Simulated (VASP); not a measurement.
# P (Fm-3m) in VASP: a series of runs

Runs on P. Level: r2SCAN. Tasks: single point.

All numbers are computed with VASP 6.6.1; they aren't measurements. Logs are shortened: lines on timing, memory, paths and dates and some standing lists are left out, and cuts for length are marked.

## (1) The cell of the first run

The structure is cubic, space group Fm-3m (No. 225). Conventional cell: a = 3.911 Å, b = 3.911 Å, c = 3.911 Å, α = 90.00°, β = 90.00°, γ = 90.00°. Within 3.6 Å of P (site symmetry m-3m) lie 12 P at 2.77 Å.

This isn't the form of P at room conditions, which is orthorhombic.

## (2) Single point, r2SCAN

File POSCAR:

```
P
1.0
    0.0000000000      1.9554350773      1.9554350773
    1.9554350773      0.0000000000      1.9554350773
    1.9554350773      1.9554350773      0.0000000000
P
1
Direct
    0.0000000000      0.0000000000      0.0000000000
```

File INCAR.step1:

```
ALGO = Normal ; EDIFF = 1E-5
ENCUT = 550 ; GGA = PE
GGA_COMPAT = F ; ISMEAR = -1
LASPH = T ; LCHARG = F
LREAL = F ; LWAVE = T
NBANDS = 8 ; NELM = 120
PREC = Accurate ; SIGMA = 0.02
```

File INCAR.step2:

```
ALGO = Normal ; EDIFF = 1E-6
ENCUT = 550 ; GGA_COMPAT = F
ISIF = 2 ; ISMEAR = -1
ISTART = 1 ; LASPH = T
LCHARG = T ; LELF = T
LMIXTAU = T ; LREAL = F
LVHAR = T ; LWAVE = F
METAGGA = R2SCAN ; NBANDS = 8
NELM = 120 ; PREC = Accurate
SIGMA = 0.02
```

File KPOINTS:

```
k-points
0
Gamma
  20 20 20
```

Potentials or basis: VASP PAW PBE potentials, release 64 (P).

On the command line:

```bash
> cat potpaw_PBE.64/P/POTCAR > POTCAR
> cp INCAR.step1 INCAR
> mpirun -np 1 vasp_std > vasp.out
> cp INCAR.step2 INCAR
> mpirun -np 1 vasp_std > vasp.out
```

OUTCAR:

```text
EDIFF = 1E-6
   ENCUT = 550
   ISIF = 2
   ISMEAR = -1
   ISTART = 1
   LASPH = T
   LREAL = F
   METAGGA = R2SCAN
   NELM = 120
   PREC = Accurate

 ion  position               nearest neighbor table
   1  0.000  0.000  0.000-

  LATTYP: Found a face centered cubic cell.
 ALAT       =     3.9108701546

  Lattice vectors:

 A1 = (   0.0000000000,   1.9554350773,   1.9554350773)
 A2 = (   1.9554350773,   0.0000000000,   1.9554350773)
 A3 = (   1.9554350773,   1.9554350773,   0.0000000000)

Analysis of symmetry for initial positions (statically):
=====================================================================
 Subroutine PRICEL returns:
 Original cell was already a primitive cell.

 Routine SETGRP: Setting up the symmetry group for a
 face centered cubic supercell.

 Subroutine GETGRP returns: Found 48 space group operations
 (whereof 48 operations were pure point group operations)
 out of a pool of 48 trial point group operations.

The static configuration has the point symmetry O_h .

Analysis of symmetry for dynamics (positions and initial velocities):
=====================================================================
 Subroutine PRICEL returns:
 Original cell was already a primitive cell.

 Routine SETGRP: Setting up the symmetry group for a
 face centered cubic supercell.

 Subroutine GETGRP returns: Found 48 space group operations
 (whereof 48 operations were pure point group operations)
 out of a pool of 48 trial point group operations.

The dynamic configuration has the point symmetry O_h .

 Subroutine INISYM returns: Found 48 space group operations
 (whereof 48 operations are pure point group operations),
 and found     1 'primitive' translations

----------------------------------------------------------------------------------------

                                     Primitive cell

  volume of cell :      14.9541

  direct lattice vectors                    reciprocal lattice vectors
     0.000000000  1.955435077  1.955435077    -0.255697571  0.255697571  0.255697571
     1.955435077  0.000000000  1.955435077     0.255697571 -0.255697571  0.255697571
     1.955435077  1.955435077  0.000000000     0.255697571  0.255697571 -0.255697571

  length of vectors
[... 79 lines left out ...]
   NELM   =    120;   NELMIN=  2; NELMDL=  0     # of ELM steps
   EDIFF  = 0.1E-05   stopping-criterion for ELM
   LREAL  =      F    real-space projection
   EDIFFG = 0.1E-04   stopping-criterion for IOM
   NSW    =      0    number of steps for IOM
   IBRION =     -1    ionic relax: 0-MD 1-quasi-New 2-CG
   NFREE  =      0    steps in history (QN), initial steepest desc. (CG)
   ISIF   =      2    stress and relaxation
   ISYM   =      2    0-nonsym 1-usesym 2-fastsym
   POTIM  = 0.5000    time-step for ionic-motion
   TEBEG  =    0.0;   TEEND  =   0.0 temperature during run
   PSTRESS=    0.0 pullay stress
   NELECT =       5.0000    total number of electrons
   NUPDOWN=      -1.0000    fix difference up-down
   EMIN   =  10.00;   EMAX   =-10.00  energy-range for DOS
   EFERMI =   0.00;   METHOD = LEGACY
   ISMEAR =    -1;   SIGMA  =   0.02  broadening in eV -4-tet -1-fermi 0-gaus
   EFERMI_NEDOS =   21; number of points for ismear=-14 and -15
   IALGO  =     38    algorithm
   IMIX   =      4    mixing-type and parameters
     AMIX     =   0.40;   BMIX     =  1.00
     AMIX_MAG =   1.60;   BMIX_MAG =  1.00
  volume/ion in A,a.u.               =      14.95       100.92
  Fermi-wavevector in a.u.,A,eV,Ry     =   1.136261  2.147222 17.566333  1.291089
  Thomas-Fermi vector in A             =   2.272966
   LORBIT       =      0    0 simple, 1 ext, 2 COOP (PROOUT), +10 PAW based schemes
   METAGGA = R2SCAN    functional components
   LHFCALC =     F    Hartree Fock is set to
   AEXX    =    0.0000 exact exchange contribution
   IVDW    =     0    specifies the selected vdW correction
   LEPSILON=     F    determine dielectric tensor
   LRPA    =     F    only Hartree local field effects (RPA)
 non-spin polarized calculation
  energy-cutoff  :      550.00
  volume of cell :       14.95
 maximum number of plane-waves:       450
 NGX is ok and might be reduce to    24

 number of electron       5.0000000 magnetization

 Free energy of the ion-electron system (eV)
  ---------------------------------------------------
  ext. energy  EPLUGINS =         0.00000000
  ---------------------------------------------------
  free energy    TOTEN  =        -7.85552459 eV

  energy without entropy =       -7.85488500  energy(sigma->0) =       -7.85520479

 E-fermi :   9.4338     XC(G=0): -12.0716

 val. band max:        9.4317023727   @ k =   0.5000   0.2500   0.1000
 cond. band min:       9.4617289259   @ k =   0.3000   0.1500   0.0500
 fundamental gap:      0.0300265532
 Fermi energy:         9.4338182279

 k-point     1 :       0.0000    0.0000    0.0000
  band No.  band energies     occupation
      1      -7.5778      2.00000
      2      16.3464      0.00000
      3      16.3464      0.00000
      4      16.3464      0.00000
      5      21.4095      0.00000
      6      21.4095      0.00000
      7      21.4095      0.00000
      8      27.8629      0.00000
[... 243 lines left out ...]
 k-point    24 :      -0.3500    0.0500    0.0000
  band No.  band energies     occupation
      1      -3.7240      2.00000
      2       4.3166      2.00000
      3      13.5988      0.00000
      4      14.7025      0.00000
      5      20.9904      0.00000
      6      21.0246      0.00000
      7      21.2245      0.00000
      8      28.0396      0.00000

 [... further k-points ...]

------------------------ aborting loop because EDIFF is reached ----------------------------------------

  FORCE on cell =-STRESS in cart. coord.  units (eV):
  Direction    XX          YY          ZZ          XY          YZ          ZX
  --------------------------------------------------------------------------------------
  -------------------------------------------------------------------------------------
  Total       -0.1643670     -0.1643670     -0.1643670     -0.0000000     -0.0000000      0.0000000
  in kB      -17.6102248    -17.6102248    -17.6102248     -0.0000000     -0.0000000      0.0000000
  external PRESSURE =     -17.6102248 kB  Pullay stress =       0.0000000 kB

 VOLUME and BASIS-vectors are now :
 -----------------------------------------------------------------------------
  energy-cutoff  :      550.00
  volume of cell :       14.95
      direct lattice vectors                 reciprocal lattice vectors
     0.000000000  1.955435077  1.955435077    -0.255697571  0.255697571  0.255697571
     1.955435077  0.000000000  1.955435077     0.255697571 -0.255697571  0.255697571
     1.955435077  1.955435077  0.000000000     0.255697571  0.255697571 -0.255697571

 POSITION                                       TOTAL-FORCE (eV/Angst)
 -----------------------------------------------------------------------------------
      0.00000      0.00000      0.00000        -0.000000     -0.000000     -0.000000
 -----------------------------------------------------------------------------------
    total drift:                                0.000000      0.000000      0.000000

  FREE ENERGIE OF THE ION-ELECTRON SYSTEM (eV)
  ---------------------------------------------------
  free  energy   TOTEN  =        -7.8555245861 eV

  energy  without entropy=       -7.8548849981  energy(sigma->0) =       -7.85520479
```

OSZICAR.step1:

```text
N       E                     dE             d eps       ncg     rms          rms(c)
DAV:   1     0.105716714099E+01    0.10572E+01   -0.21865E+03  4176   0.474E+02
DAV:   2    -0.447581579207E+01   -0.55330E+01   -0.52611E+01  6296   0.486E+01
DAV:   3    -0.452356641539E+01   -0.47751E-01   -0.47637E-01  4568   0.494E+00
DAV:   4    -0.452363151134E+01   -0.65096E-04   -0.65095E-04  6976   0.196E-01
DAV:   5    -0.452363153181E+01   -0.20466E-07   -0.19944E-07  4640   0.193E-03    0.381E+00
DAV:   6    -0.451710810126E+01    0.65234E-02   -0.46886E-03  4728   0.355E-01    0.220E+00
DAV:   7    -0.451453720722E+01    0.25709E-02   -0.77948E-03  4520   0.464E-01    0.114E-01
DAV:   8    -0.451454054930E+01   -0.33421E-05   -0.80959E-05  6224   0.637E-02
   1 F= -.45145405E+01 E0= -.45141961E+01  d E =-.688952E-03
```

It took 2.1 min on 1 thread of Intel Xeon 8481C, shared host; peak memory 0.16 GiB.

Results:

```yaml
Free_energy: -7.8555 eV
Pressure: -1.8 GPa
Band_gap_on_the_k_mesh: zero (an odd number of electrons rules out a gap without spin polarisation)
```

Levels at points of the mesh, in eV from the Fermi level:
```
           k point  band 1  band 2  band 3  band 4  band 5  band 6
(0.00, 0.00, 0.00)  -17.01    6.91    6.91    6.91   11.98   11.98
(0.50, 0.00, 0.00)  -11.02   -8.30    4.86    4.86   11.02   11.02
(0.50, 0.50, 0.00)   -8.27   -7.00    0.62    0.62    4.69    5.51
```

Caveat: the PAW data sets were made with another functional, which shifts forces and pressure a little; an odd number of electrons without spin polarisation forces a metal; a magnetic or distorted state may lie lower.

## (3) Single point, r2SCAN

This run uses another cell than the first one, of 14.66 Å³/atom.

File POSCAR:

```
P
1.0
    0.0000000000      1.9425700004      1.9425700004
    1.9425700004      0.0000000000      1.9425700004
    1.9425700004      1.9425700004      0.0000000000
P
1
Direct
    0.0000000000      0.0000000000      0.0000000000
```

File INCAR.step1:

```
SYSTEM = P
PREC = Accurate
ENCUT = 550
ISMEAR = -1
SIGMA = 0.02
LREAL = .FALSE.
LASPH = .TRUE.
NELM = 120
NBANDS = 8
GGA = PE
ALGO = Normal
EDIFF = 1E-5
LWAVE = .TRUE.
LCHARG = .FALSE.
GGA_COMPAT = .FALSE.
```

File INCAR.step2:

```
SYSTEM = P
PREC = Accurate
ENCUT = 550
EDIFF = 1E-6
ISMEAR = -1
SIGMA = 0.02
LREAL = .FALSE.
LASPH = .TRUE.
NELM = 120
ALGO = Normal
ISIF = 2
LWAVE = .FALSE.
LCHARG = .FALSE.
METAGGA = R2SCAN
LMIXTAU = .TRUE.
NBANDS = 8
ISTART = 1
GGA_COMPAT = .FALSE.
```

File KPOINTS:

```
regular mesh
0
G
  21 21 21
  0 0 0
```

Potentials or basis: VASP PAW PBE potentials, release 64 (P).

On the command line:

```bash
> cat potpaw_PBE.64/P/POTCAR > POTCAR
> cp INCAR.step1 INCAR
> mpirun -np 1 vasp_std > vasp.out
> cp INCAR.step2 INCAR
> mpirun -np 1 vasp_std > vasp.out
```

OUTCAR:

```text
SYSTEM = P
   PREC = Accurate
   ENCUT = 550
   EDIFF = 1E-6
   ISMEAR = -1
   LREAL = .FALSE.
   LASPH = .TRUE.
   NELM = 120
   ISIF = 2
   METAGGA = R2SCAN
   ISTART = 1

 ion  position               nearest neighbor table
   1  0.000  0.000  0.000-

  LATTYP: Found a face centered cubic cell.
 ALAT       =     3.8851400008

  Lattice vectors:

 A1 = (   0.0000000000,   1.9425700004,   1.9425700004)
 A2 = (   1.9425700004,   0.0000000000,   1.9425700004)
 A3 = (   1.9425700004,   1.9425700004,   0.0000000000)

Analysis of symmetry for initial positions (statically):
=====================================================================
 Subroutine PRICEL returns:
 Original cell was already a primitive cell.

 Routine SETGRP: Setting up the symmetry group for a
 face centered cubic supercell.

 Subroutine GETGRP returns: Found 48 space group operations
 (whereof 48 operations were pure point group operations)
 out of a pool of 48 trial point group operations.

The static configuration has the point symmetry O_h .

Analysis of symmetry for dynamics (positions and initial velocities):
[... 158 lines left out ...]

 val. band max:        9.6669210387   @ k =  -0.3333   0.4286   0.0952
 cond. band min:       9.6853260481   @ k =  -0.3810   0.3333   0.1429
 fundamental gap:      0.0184050094
 Fermi energy:         9.6838613727

 k-point     1 :       0.0000    0.0000    0.0000
  band No.  band energies     occupation
      1      -7.5116      2.00000
      2      16.8174      0.00000
      3      16.8174      0.00000
      4      16.8174      0.00000
      5      21.7348      0.00000
      6      21.7348      0.00000
      7      21.7348      0.00000
      8      28.2978      0.00000
[... 243 lines left out ...]
 k-point    24 :      -0.3810    0.0476    0.0000
  band No.  band energies     occupation
      1      -2.9773      2.00000
      2       3.5244      2.00000
      3      14.0336      0.00000
      4      14.9662      0.00000
      5      21.1248      0.00000
      6      21.1452      0.00000
      7      21.4948      0.00000
      8      28.1153      0.00000

 [... further k-points ...]

------------------------ aborting loop because EDIFF is reached ----------------------------------------

  FORCE on cell =-STRESS in cart. coord.  units (eV):
  Direction    XX          YY          ZZ          XY          YZ          ZX
  --------------------------------------------------------------------------------------
  -------------------------------------------------------------------------------------
  Total       -0.0055965     -0.0055965     -0.0055965      0.0000000      0.0000000      0.0000000
  in kB       -0.6115946     -0.6115946     -0.6115946      0.0000000      0.0000000      0.0000000
  external PRESSURE =      -0.6115946 kB  Pullay stress =       0.0000000 kB

 VOLUME and BASIS-vectors are now :
 -----------------------------------------------------------------------------
  energy-cutoff  :      550.00
  volume of cell :       14.66
      direct lattice vectors                 reciprocal lattice vectors
     0.000000000  1.942570000  1.942570000    -0.257390982  0.257390982  0.257390982
     1.942570000  0.000000000  1.942570000     0.257390982 -0.257390982  0.257390982
     1.942570000  1.942570000  0.000000000     0.257390982  0.257390982 -0.257390982

 POSITION                                       TOTAL-FORCE (eV/Angst)
 -----------------------------------------------------------------------------------
      0.00000      0.00000      0.00000        -0.000000      0.000000     -0.000000
 -----------------------------------------------------------------------------------
    total drift:                               -0.000000      0.000000      0.000000

  FREE ENERGIE OF THE ION-ELECTRON SYSTEM (eV)
  ---------------------------------------------------
  free  energy   TOTEN  =        -7.8575146493 eV

  energy  without entropy=       -7.8569524884  energy(sigma->0) =       -7.85723357
```

OUTCAR.step1:

```text
SYSTEM = P
   PREC = Accurate
   ENCUT = 550
   ISMEAR = -1
   LREAL = .FALSE.
   LASPH = .TRUE.
[... 479 lines left out ...]

 POSITION                                       TOTAL-FORCE (eV/Angst)
 -----------------------------------------------------------------------------------
      0.00000      0.00000      0.00000         0.000000      0.000000      0.000000
 -----------------------------------------------------------------------------------
    total drift:                                0.000000      0.000000     -0.000000

  FREE ENERGIE OF THE ION-ELECTRON SYSTEM (eV)
  ---------------------------------------------------
  free  energy   TOTEN  =        -4.5176706630 eV

  energy  without entropy=       -4.5170106029  energy(sigma->0) =       -4.51734063
```

OSZICAR.step1:

```text
N       E                     dE             d eps       ncg     rms          rms(c)
DAV:   1     0.918684426690E+00    0.91868E+00   -0.21171E+03  4696   0.469E+02
DAV:   2    -0.448654064918E+01   -0.54052E+01   -0.51846E+01  7040   0.487E+01
DAV:   3    -0.452664715689E+01   -0.40107E-01   -0.40081E-01  4936   0.470E+00
DAV:   4    -0.452669964758E+01   -0.52491E-04   -0.52490E-04  7992   0.186E-01
DAV:   5    -0.452669965745E+01   -0.98739E-08   -0.99792E-08  4976   0.142E-03    0.395E+00
DAV:   6    -0.452024470267E+01    0.64550E-02   -0.45335E-03  5280   0.350E-01    0.229E+00
DAV:   7    -0.451766903764E+01    0.25757E-02   -0.76050E-03  5008   0.460E-01    0.113E-01
DAV:   8    -0.451767066303E+01   -0.16254E-05   -0.78115E-05  7080   0.625E-02
   1 F= -.45176707E+01 E0= -.45173406E+01  d E =-.660060E-03
```

Wall time 2.5 min (1 thread of Intel Xeon 8481C, shared host); peak memory 0.16 GiB.

What came out:

* Free energy: -7.8575 eV
* Pressure: -0.1 GPa
* Band gap on the k mesh: zero (an odd number of electrons rules out a gap without spin polarisation)

Caveat: the PAW data sets were made with another functional, which shifts forces and pressure a little; an odd number of electrons without spin polarisation forces a metal; a magnetic or distorted state may lie lower.

The gap in the log of VASP goes by the Fermi energy; the results here count the filled bands.